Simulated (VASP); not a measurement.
Write the native input for VASP 6.6.1 that does the following.

```yaml
Task: single point
Functional: PBE
Potentials_or_basis: VASP PAW PBE potentials, release 64 (As, S)
Cutoff: 500 eV
k_mesh: 6 × 2 × 4
Occupations: gaussian, width 0.1 eV
Spin: no spin polarisation
Dipole_correction: no
Further_INCAR_settings: ALGO = Normal; EDIFF = 1e-06; NBANDS = 25
```

The structure of As2S lies in POSCAR:

```
As2S
1.0
    3.6990060559      0.0000000000      0.0000000000
    0.0000000000      9.8734686746      0.0000000000
    0.0000000000      0.0000000000      4.4182743221
As S
4 2
Direct
    0.2581021723      0.9142925392      0.5000000000
    0.7581021723      0.5857074608      0.0000000000
    0.7418978277      0.0857074608      0.5000000000
    0.2418978277      0.4142925392      0.0000000000
    0.5000000000      0.5000000000      0.5000000000
    0.0000000000      0.0000000000      0.0000000000
```

These files were run (other wordings do the same):

INCAR

```
PREC = Accurate
ENCUT = 500
EDIFF = 1E-6
ISMEAR = 0
SIGMA = 0.1
LREAL = F
LASPH = T
NELM = 120
ALGO = Normal
ISIF = 2
LWAVE = F
LCHARG = F
GGA = PE
NBANDS = 25
GGA_COMPAT = F
```

KPOINTS

```
regular mesh
0
Gamma
  6 2 4
```

Potentials or basis: VASP PAW PBE potentials, release 64 (As, S).

Launch:

```sh
$ cat potpaw_PBE.64/As/POTCAR potpaw_PBE.64/S/POTCAR > POTCAR
$ mpirun -np 1 vasp_std > vasp.out
```

Results of the run:

- Pressure: 0.1 GPa
- Largest force: 0.066 eV/Å
- Band gap on the k mesh: zero (bands 16 and 17 overlap by 1.68 eV)

Caveat: this functional lacks dispersion, which binds layers or chains, so the pressure and a relaxed spacing across them are unreliable.

It took 58 s on 1 thread of Intel(R) Xeon(R) Processor (Emerald Rapids) (shared host), peak memory 0.27 GiB.
